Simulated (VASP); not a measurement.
# NaAcO2 (R-3m) in VASP: a series of runs

Runs on NaAcO2. Level: PBEsol. Tasks: single point, relaxation of shape and atoms at fixed volume.

Program: VASP 6.6.1. These are calculated values, not measurements. Logs are shortened: lines on timing, memory, paths and dates and some standing lists are left out, and cuts for length are marked.

### Step 1. The cell of the first run

The structure is trigonal, space group R-3m (No. 166). Conventional cell: a = 3.790 Å, b = 3.790 Å, c = 16.850 Å, α = 90.00°, β = 90.00°, γ = 120.00°. Na (site symmetry -3m) has 6 O at 2.70 Å and 6 Ac at 3.56 Å within 3.6 Å. Ac (site symmetry -3m) has 6 O at 2.51 Å within 3.3 Å. O (site symmetry 3m) has 3 Ac at 2.51 Å and 3 Na at 2.70 Å and 3 O at 3.30 Å within 3.3 Å.

### Step 2. Single point, PBEsol

INCAR

```
SYSTEM = NaAcO2
ALGO     = Normal         ! electronic algorithm
EDIFF    = 1E-6           ! SCF threshold, eV
ENCUT    = 520            ! plane-wave cutoff, eV
GGA      = PS             ! functional
ISIF     = 2              ! what is computed and relaxed
ISMEAR   = 0              ! smearing method
LASPH    = .True.         ! aspherical terms in the spheres
LCHARG   = .False.        ! write CHGCAR
LREAL    = .False.        ! projectors in reciprocal space
LWAVE    = .False.        ! write WAVECAR
NBANDS   = 23             ! bands
NELM     = 100            ! most SCF steps
PREC     = Accurate       ! precision mode
SIGMA    = 0.05           ! smearing width, eV
```

KPOINTS

```
k-points
0
Gamma
  8 8 8
  0 0 0
```

POSCAR

```
NaAcO2
1.0
    1.8949970446      1.0940770538      5.6165274978
   -1.8949970446      1.0940770538      5.6165274978
    0.0000000000     -2.1881541076      5.6165274978
Na Ac O
1 1 2
Direct
    0.5000000000      0.5000000000      0.5000000000
    0.0000000000      0.0000000000      0.0000000000
    0.2601431661      0.2601431661      0.2601431661
    0.7398568339      0.7398568339      0.7398568339
```

Potentials or basis: VASP PAW PBE potentials, release 64 (Na_pv, Ac, O).

On the command line:

```bash
$ cat potpaw_PBE.64/Na_pv/POTCAR potpaw_PBE.64/Ac/POTCAR potpaw_PBE.64/O/POTCAR > POTCAR
$ mpirun -np 1 vasp_std > vasp.out
```

OUTCAR:

```text
SYSTEM = NaAcO2
   EDIFF = 1E-6
   ENCUT = 520
   GGA = PS
   ISIF = 2
   ISMEAR = 0
   LASPH = .True.
   LREAL = .False.
   NELM = 100
   PREC = Accurate

 ion  position               nearest neighbor table
   1  0.500  0.500  0.500-
   2  0.000  0.000  0.000-   4 2.51   3 2.51   4 2.51   4 2.51   3 2.51   3 2.51
   3  0.260  0.260  0.260-   2 2.51   2 2.51   2 2.51
   4  0.740  0.740  0.740-   2 2.51   2 2.51   2 2.51

  LATTYP: Found a trigonal (rhomboedric) cell.
 ALAT       =     6.0277192646
 COS(alpha) =     0.8023298758

  Lattice vectors:

 A1 = (   1.8949970446,   1.0940770538,   5.6165274978)
 A2 = (  -1.8949970446,   1.0940770538,   5.6165274978)
 A3 = (   0.0000000000,  -2.1881541076,   5.6165274978)

Analysis of symmetry for initial positions (statically):
=====================================================================
 Subroutine PRICEL returns:
 Original cell was already a primitive cell.

 Routine SETGRP: Setting up the symmetry group for a
 trigonal (rhombohedral) supercell.

 Subroutine GETGRP returns: Found 12 space group operations
 (whereof 12 operations were pure point group operations)
 out of a pool of 12 trial point group operations.

The static configuration has the point symmetry D_3d.

Analysis of symmetry for dynamics (positions and initial velocities):
=====================================================================
 Subroutine PRICEL returns:
 Original cell was already a primitive cell.

 Routine SETGRP: Setting up the symmetry group for a
 trigonal (rhombohedral) supercell.

 Subroutine GETGRP returns: Found 12 space group operations
 (whereof 12 operations were pure point group operations)
 out of a pool of 12 trial point group operations.

The dynamic configuration has the point symmetry D_3d.

 Subroutine INISYM returns: Found 12 space group operations
 (whereof 12 operations are pure point group operations),
 and found     1 'primitive' translations

----------------------------------------------------------------------------------------

                                     Primitive cell

  volume of cell :      69.8676

  direct lattice vectors                    reciprocal lattice vectors
     1.894997045  1.094077054  5.616527498     0.263852654  0.152335401  0.059348652
    -1.894997045  1.094077054  5.616527498    -0.263852654  0.152335401  0.059348652
     0.000000000 -2.188154108  5.616527498     0.000000000 -0.304670802  0.059348652

  length of vectors
     6.027719265  6.027719265  6.027719265     0.310397423  0.310397423  0.310397423

  position of ions in fractional coordinates (direct lattice)
     0.500000000  0.500000000  0.500000000
     0.000000000  0.000000000  0.000000000
     0.260143166  0.260143166  0.260143166
     0.739856834  0.739856834  0.739856834

  ion indices of the primitive-cell ions
   primitive index   ion index
                 1           1
                 2           2
                 3           3
                 4           4

----------------------------------------------------------------------------------------

 KPOINTS: k-points

Automatic generation of k-mesh.
 Grid dimensions read from file:
 generate k-points for:    8    8    8

 Generating k-lattice:

  Cartesian coordinates                     Fractional coordinates (reciprocal lattice)
     0.032981582  0.019041925  0.007418581     0.125000000 -0.000000000  0.000000000
    -0.032981582  0.019041925  0.007418581    -0.000000000  0.125000000  0.000000000
     0.000000000 -0.038083850  0.007418581     0.000000000  0.000000000  0.125000000

  Length of vectors
     0.038799678  0.038799678  0.038799678

  Shift w.r.t. Gamma in fractional coordinates (k-lattice)
     0.000000000  0.000000000  0.000000000

 Subroutine IBZKPT returns following result:
 ===========================================

 Found     65 irreducible k-points:

 Following reciprocal coordinates:
            Coordinates               Weight
  0.000000  0.000000  0.000000      1.000000
  0.125000  0.000000  0.000000      6.000000
  0.250000  0.000000  0.000000      6.000000
  0.375000  0.000000  0.000000      6.000000
  0.500000  0.000000  0.000000      3.000000
  0.125000  0.125000  0.000000      6.000000
[... 16 lines left out ...]
  0.250000  0.125000  0.125000      6.000000
  0.375000  0.125000  0.125000      6.000000
 [... further k-points ...]
   k-points           NKPTS =     65   k-points in BZ     NKDIM =     65   number of bands    NBANDS=     23
   number of dos      NEDOS =    301   number of ions     NIONS =      4
   total plane-waves  NPLWV = 110592
   dimension x,y,z NGX =    48 NGY =   48 NGZ =   48
   dimension x,y,z NGXF=    96 NGYF=   96 NGZF=   96
   ions per type =               1   1   2
   NGX,Y,Z   is equivalent  to a cutoff of  13.24, 13.24, 13.24 a.u.
   NGXF,Y,Z  is equivalent  to a cutoff of  26.48, 26.48, 26.48 a.u.
 SYSTEM =  NaAcO2
   PREC   = accura    normal or accurate (medium, high low for compatibility)
   ISTART =      0    job   : 0-new  1-cont  2-samecut
   ICHARG =      2    charge: 1-file 2-atom 10-const
   ISPIN  =      1    spin polarized calculation?
   LNONCOLLINEAR =      F non collinear calculations
   LSORBIT =      F    spin-orbit coupling
   LASPH  =      T    aspherical Exc in radial PAW
   ENCUT  =  520.0 eV  38.22 Ry    6.18 a.u.  11.21 11.21 11.21*2*pi/ulx,y,z
   NELM   =    100;   NELMIN=  2; NELMDL= -5     # of ELM steps
   EDIFF  = 0.1E-05   stopping-criterion for ELM
   LREAL  =      F    real-space projection
   EDIFFG = 0.1E-04   stopping-criterion for IOM
   NSW    =      0    number of steps for IOM
   IBRION =     -1    ionic relax: 0-MD 1-quasi-New 2-CG
   NFREE  =      0    steps in history (QN), initial steepest desc. (CG)
   ISIF   =      2    stress and relaxation
   ISYM   =      2    0-nonsym 1-usesym 2-fastsym
   POTIM  = 0.5000    time-step for ionic-motion
   TEBEG  =    0.0;   TEEND  =   0.0 temperature during run
   PSTRESS=    0.0 pullay stress
   NELECT =      30.0000    total number of electrons
   NUPDOWN=      -1.0000    fix difference up-down
   EMIN   =  10.00;   EMAX   =-10.00  energy-range for DOS
[... 5 lines left out ...]
     AMIX     =   0.40;   BMIX     =  1.00
     AMIX_MAG =   1.60;   BMIX_MAG =  1.00
  volume/ion in A,a.u.               =      17.47       117.87
  Fermi-wavevector in a.u.,A,eV,Ry     =   1.235066  2.333936 20.754153  1.525387
  Thomas-Fermi vector in A             =   2.369730
   LORBIT       =      0    0 simple, 1 ext, 2 COOP (PROOUT), +10 PAW based schemes
   GGA     = PS    functional components
   LHFCALC =     F    Hartree Fock is set to
   AEXX    =    0.0000 exact exchange contribution
   IVDW    =     0    specifies the selected vdW correction
   LEPSILON=     F    determine dielectric tensor
   LRPA    =     F    only Hartree local field effects (RPA)
 non-spin polarized calculation
 Gauss-broadening in eV      SIGMA  =   0.05
  energy-cutoff  :      520.00
  volume of cell :       69.87
 maximum number of plane-waves:      1899
 NGX is ok and might be reduce to    48
   NGX = 23   NGY = 23   NGZ = 23

 number of electron      29.9999998 magnetization

 Free energy of the ion-electron system (eV)
  ---------------------------------------------------
  ext. energy  EPLUGINS =         0.00000000
  ---------------------------------------------------
  free energy    TOTEN  =       -26.50713110 eV

  energy without entropy =      -26.50713110  energy(sigma->0) =      -26.50713110

 E-fermi :   3.2832     XC(G=0):  -9.8984

 val. band max:        3.0306031929   @ k =   0.5000   0.0000   0.0000
 cond. band min:       5.8448341242   @ k =   0.0000   0.0000   0.0000
 fundamental gap:      2.8142309313
 Fermi energy:         3.2831643128

 k-point     1 :       0.0000    0.0000    0.0000
  band No.  band energies     occupation
      1     -28.9967      2.00000
      2     -19.1781      2.00000
      3     -19.1004      2.00000
      4     -19.1004      2.00000
      5     -13.1595      2.00000
      6     -12.4457      2.00000
[... 15 lines left out ...]
     22      11.7269      0.00000
     23      11.9368      0.00000

 k-point     2 :       0.1250    0.0000    0.0000
  band No.  band energies     occupation
      1     -28.9730      2.00000
      2     -19.1764      2.00000
      3     -19.1047      2.00000
      4     -19.1013      2.00000
      5     -13.0934      2.00000
      6     -12.6316      2.00000
[... 15 lines left out ...]
     22      11.6962      0.00000
     23      11.7224      0.00000

 k-point     3 :       0.2500    0.0000    0.0000
  band No.  band energies     occupation
      1     -28.9153      2.00000
      2     -19.1723      2.00000
      3     -19.1152      2.00000
      4     -19.1035      2.00000
      5     -13.1205      2.00000
      6     -12.8412      2.00000
[... 15 lines left out ...]
     22      11.7219      0.00000
     23      11.9200      0.00000

 k-point     4 :       0.3750    0.0000    0.0000
  band No.  band energies     occupation
      1     -28.8563      2.00000
      2     -19.1683      2.00000
      3     -19.1256      2.00000
      4     -19.1057      2.00000
      5     -13.4956      2.00000
      6     -12.6285      2.00000
[... 15 lines left out ...]
     22      11.8492      0.00000
     23      11.9514      0.00000

 k-point     5 :       0.5000    0.0000    0.0000
  band No.  band energies     occupation
      1     -28.8316      2.00000
      2     -19.1667      2.00000
      3     -19.1299      2.00000
      4     -19.1066      2.00000
      5     -13.6511      2.00000
      6     -12.5153      2.00000
[... 434 lines left out ...]
 k-point    22 :       0.1250    0.1250    0.1250
  band No.  band energies     occupation
      1     -28.9966      2.00000
      2     -19.1775      2.00000
      3     -19.1004      2.00000
      4     -19.1004      2.00000
      5     -13.1752      2.00000
      6     -12.4321      2.00000
[... 15 lines left out ...]
     22      11.7104      0.00000
     23      11.7104      0.00000

 k-point    23 :       0.2500    0.1250    0.1250
  band No.  band energies     occupation
      1     -28.9730      2.00000
      2     -19.1755      2.00000
      3     -19.1048      2.00000
      4     -19.1013      2.00000
      5     -13.1142      2.00000
      6     -12.6160      2.00000
[... 15 lines left out ...]
     22      11.5753      0.00000
     23      11.6865      0.00000

 k-point    24 :       0.3750    0.1250    0.1250
  band No.  band energies     occupation
      1     -28.9153      2.00000
      2     -19.1717      2.00000
      3     -19.1153      2.00000
      4     -19.1035      2.00000
      5     -13.1077      2.00000
      6     -12.8632      2.00000
[... 15 lines left out ...]
     22      11.6920      0.00000
     23      11.8976      0.00000

 [... further k-points ...]

------------------------ aborting loop because EDIFF is reached ----------------------------------------

  FORCE on cell =-STRESS in cart. coord.  units (eV):
  Direction    XX          YY          ZZ          XY          YZ          ZX
  --------------------------------------------------------------------------------------
  -------------------------------------------------------------------------------------
  Total       -0.1777523     -0.1777523     -0.1575759      0.0000000     -0.0000000      0.0000000
  in kB       -4.0761516     -4.0761516     -3.6134737      0.0000000     -0.0000000      0.0000000
  external PRESSURE =      -3.9219256 kB  Pullay stress =       0.0000000 kB

 VOLUME and BASIS-vectors are now :
 -----------------------------------------------------------------------------
  energy-cutoff  :      520.00
  volume of cell :       69.87
      direct lattice vectors                 reciprocal lattice vectors
     1.894997045  1.094077054  5.616527498     0.263852654  0.152335401  0.059348652
    -1.894997045  1.094077054  5.616527498    -0.263852654  0.152335401  0.059348652
     0.000000000 -2.188154108  5.616527498     0.000000000 -0.304670802  0.059348652

 POSITION                                       TOTAL-FORCE (eV/Angst)
 -----------------------------------------------------------------------------------
      0.00000      0.00000      8.42479         0.000000      0.000000     -0.000000
      0.00000      0.00000      0.00000        -0.000000     -0.000000     -0.000000
      0.00000      0.00000      4.38330         0.000000     -0.000000     -0.009195
      0.00000      0.00000     12.46628         0.000000      0.000000      0.009195
 -----------------------------------------------------------------------------------
    total drift:                                0.000000     -0.000000      0.000000

  FREE ENERGIE OF THE ION-ELECTRON SYSTEM (eV)
  ---------------------------------------------------
  free  energy   TOTEN  =       -26.5071310990 eV

  energy  without entropy=      -26.5071310990  energy(sigma->0) =      -26.50713110
```

It took 3.4 min on 1 thread of AMD EPYC 9R45 (Zen 5), shared host; peak memory 0.38 GiB.

Results:

| Quantity | Value |
| --- | --- |
| Free energy | -26.5071 eV |
| Pressure | -0.4 GPa |
| Largest force | 0.009 eV/Å |
| Band gap on the k mesh | 2.81 eV (least direct gap 3.50 eV) |

Forces in eV/Å, atoms in the order of the input:
```
Na   0.000  0.000  0.000
Ac   0.000  0.000  0.000
O    0.000  0.000 -0.009
O    0.000  0.000  0.009
```

Levels at points of the mesh, in eV from the valence-band top:
| k point | band 13 | band 14 | band 15 | band 16 | band 17 | band 18 |
| --- | --- | --- | --- | --- | --- | --- |
| (0.00, 0.00, 0.00) | -0.86 | -0.68 | -0.68 | 2.81 | 6.24 | 6.24 |
| (0.50, 0.00, 0.00) | -1.01 | -0.23 | 0.00 | 4.48 | 5.80 | 6.21 |
| (0.50, 0.50, 0.00) | -0.79 | -0.33 | -0.28 | 4.11 | 5.76 | 6.69 |
| (0.50, 0.50, 0.50) | -1.87 | -0.76 | -0.76 | 4.79 | 5.32 | 6.27 |

Caveat: the PAW data sets were made with another functional, which shifts forces and pressure a little; spin-orbit coupling is left out, which moves the levels of the heavy elements.

### Step 3. Relaxation of shape and atoms at fixed volume, PBEsol

INCAR

```
SYSTEM = NaAcO2
PREC = Accurate
ENCUT = 600
EDIFF = 1E-7
ISMEAR = 0
SIGMA = 0.05
LREAL = .False.
LASPH = .True.
NELM = 100
ALGO = Normal
ISIF = 4
LWAVE = .False.
LCHARG = .False.
GGA = PS
IBRION = 2
NSW = 60
EDIFFG = -0.01
```

KPOINTS

```
regular mesh
0
Gamma
  8 8 8
  0 0 0
```

POSCAR

```
NaAcO2
1.0
    1.8906837907      1.0915867955      5.6421829166
   -1.8906837907      1.0915867955      5.6421829166
    0.0000000000     -2.1831735910      5.6421829166
Na Ac O
1 1 2
Direct
    0.5000000000      0.5000000000      0.5000000000
    0.0000000000      0.0000000000      0.0000000000
    0.2602471288      0.2602471288      0.2602471288
    0.7397528712      0.7397528712      0.7397528712
```

Potentials or basis: VASP PAW PBE potentials, release 64 (Na_pv, Ac, O).

On the command line:

```bash
$ cat potpaw_PBE.64/Na_pv/POTCAR potpaw_PBE.64/Ac/POTCAR potpaw_PBE.64/O/POTCAR > POTCAR
$ mpirun -np 1 vasp_std > vasp.out
```

It took 5.9 min on 1 thread of AMD EPYC 9R45 (Zen 5), shared host; peak memory 0.41 GiB.

It converged, with:

```yaml
Free_energy: -26.5107 eV
Energy_gained_by_relaxing: 0.1 meV/atom
Ionic_steps: 3
Pressure_after_relaxing: -0.6 GPa
Largest_force_after_relaxing: 0.010 eV/Å
Band_gap_on_the_k_mesh: 2.82 eV (least direct gap 3.50 eV)
```

Forces on the atoms (eV/Å):
```
Na   0.000  0.000  0.000
Ac   0.000  0.000  0.000
O    0.000  0.000  0.010
O    0.000  0.000 -0.010
```

Stress tensor (GPa, compression positive):
```
-0.61  0.00  0.00
 0.00 -0.61  0.00
 0.00  0.00 -0.51
```

The path:
| step | energy change (eV) | largest force (eV/Å) | pressure (GPa) | volume (Å³) |
| --- | --- | --- | --- | --- |
| 1 | 0.0000 | 0.0263 | -0.23 | 69.87 |
| 2 | -0.0003 | 0.0148 | -0.34 | 69.87 |
| 3 | -0.0005 | 0.0100 | -0.58 | 69.87 |

Final structure:
```
Na Ac O
1.0
     1.89543    1.09432    5.61399
    -1.89543    1.09432    5.61399
     0.00000   -2.18865    5.61399
Na Ac O
1 1 2
Cartesian
  0.0000 0.0000 8.4210
  0.0000 0.0000 0.0000
  0.0000 0.0000 4.3793
  0.0000 0.0000 12.4627
```

Levels at points of the mesh, in eV from the valence-band top:
| k point | band 13 | band 14 | band 15 | band 16 | band 17 | band 18 |
| --- | --- | --- | --- | --- | --- | --- |
| (0.00, 0.00, 0.00) | -0.86 | -0.68 | -0.68 | 2.82 | 6.24 | 6.24 |
| (0.50, 0.00, 0.00) | -1.01 | -0.23 | 0.00 | 4.48 | 5.80 | 6.21 |
| (0.50, 0.50, 0.00) | -0.78 | -0.33 | -0.28 | 4.10 | 5.77 | 6.69 |
| (0.50, 0.50, 0.50) | -1.86 | -0.75 | -0.75 | 4.79 | 5.34 | 6.26 |

Caveat: the PAW data sets were made with another functional, which shifts forces and pressure a little; spin-orbit coupling is left out, which moves the levels of the heavy elements. A k mesh can miss the band edges.

### Step 4. Single point, PBEsol

This run uses another cell than the first one, of 22.20 Å³/atom.

INCAR

```
SYSTEM = NaAcO2
PREC = Accurate
ENCUT = 520
EDIFF = 1E-7
ISMEAR = 0
SIGMA = 0.05
LREAL = .FALSE.
LASPH = .TRUE.
NELM = 100
ALGO = Normal
ISIF = 2
LWAVE = .FALSE.
LCHARG = .FALSE.
GGA = PS
NBANDS = 23
```

KPOINTS

```
Automatic mesh
0
G
  6 6 6
  0 0 0
```

POSCAR

```
NaAcO2
1.0
    1.9184525160      1.1076190765      6.9647147101
   -1.9184525160      1.1076190765      6.9647147101
    0.0000000000     -2.2152381529      6.9647147101
Na Ac O
1 1 2
Direct
    0.5000000000      0.5000000000      0.5000000000
    0.0000000000      0.0000000000      0.0000000000
    0.2667000000      0.2667000000      0.2667000000
    0.7333000000      0.7333000000      0.7333000000
```

On the command line:

```bash
$ cat potpaw_PBE.64/Na_pv/POTCAR potpaw_PBE.64/Ac/POTCAR potpaw_PBE.64/O/POTCAR > POTCAR
$ mpirun -np 1 vasp_std > vasp.out
```

Run time: 3.1 min. Hardware: 1 thread of AMD EPYC 9R45 (Zen 5), shared host; peak memory 0.41 GiB.

It converged, with:

| Property | Result |
| --- | --- |
| Free energy | -25.7146 eV |
| Pressure | -8.6 GPa |
| Largest force | 0.794 eV/Å |
| Band gap on the k mesh | 1.98 eV (least direct gap 2.27 eV) |

Forces in eV/Å, atoms in the order of the input:
```
Na   0.000  0.000  0.000
Ac   0.000  0.000  0.000
O    0.000  0.000  0.794
O    0.000  0.000 -0.794
```

Stress tensor (GPa, compression positive):
```
 -5.77   0.00   0.00
  0.00  -5.77   0.00
  0.00   0.00 -14.27
```

Levels at points of the mesh, in eV from the valence-band top:
```csv
k point,band 13,band 14,band 15,band 16,band 17,band 18
"(0.00, 0.00, 0.00)",-0.77,-0.29,-0.29,1.98,5.78,6.11
"(0.50, 0.00, 0.00)",-0.60,-0.05,0.00,4.07,5.24,5.57
"(0.50, 0.50, 0.00)",-0.48,-0.17,-0.07,3.95,5.47,5.51
"(0.50, 0.50, 0.50)",-1.28,-0.30,-0.30,3.30,3.89,5.74
```

Caveat: the stress differs along the axes, from -14 to -6 GPa; the PAW data sets were made with another functional, which shifts forces and pressure a little; spin-orbit coupling is left out, which moves the levels of the heavy elements.

### Step 5. The runs side by side

| task | cell | k mesh | cutoff (eV) | gap on the mesh (eV) | pressure (GPa) | largest force (eV/Å) |
| --- | --- | --- | --- | --- | --- | --- |
| single point | a = 6.028 Å, angles 36.6°, 4 atoms, atomic positions A | 8 × 8 × 8 | 520 | 2.81 | -0.4 | 0.01 |
| relaxation of shape and atoms at fixed volume | relaxed from a = 6.050 Å, angles 36.4°, 4 atoms, atomic positions B | 8 × 8 × 8 | 600 | 2.82 | -0.6 | 0.01 |
| single point | a = 7.309 Å, angles 30.4°, 4 atoms, atomic positions C | 6 × 6 × 6 | 520 | 1.98 | -8.6 | 0.79 |

Alike in all rows: level PBEsol; potentials or basis VASP PAW PBE potentials, release 64 (Na_pv, Ac, O); no spin polarisation; smearing gaussian 0.05 eV.

Caveats: the PAW data sets were made with another functional, which shifts forces and pressure a little; spin-orbit coupling is left out, which moves the levels of the heavy elements; the stress differs along the axes, from -14 to -6 GPa (at least some runs).

Absolute energies hang on the potentials; compare differences alone.
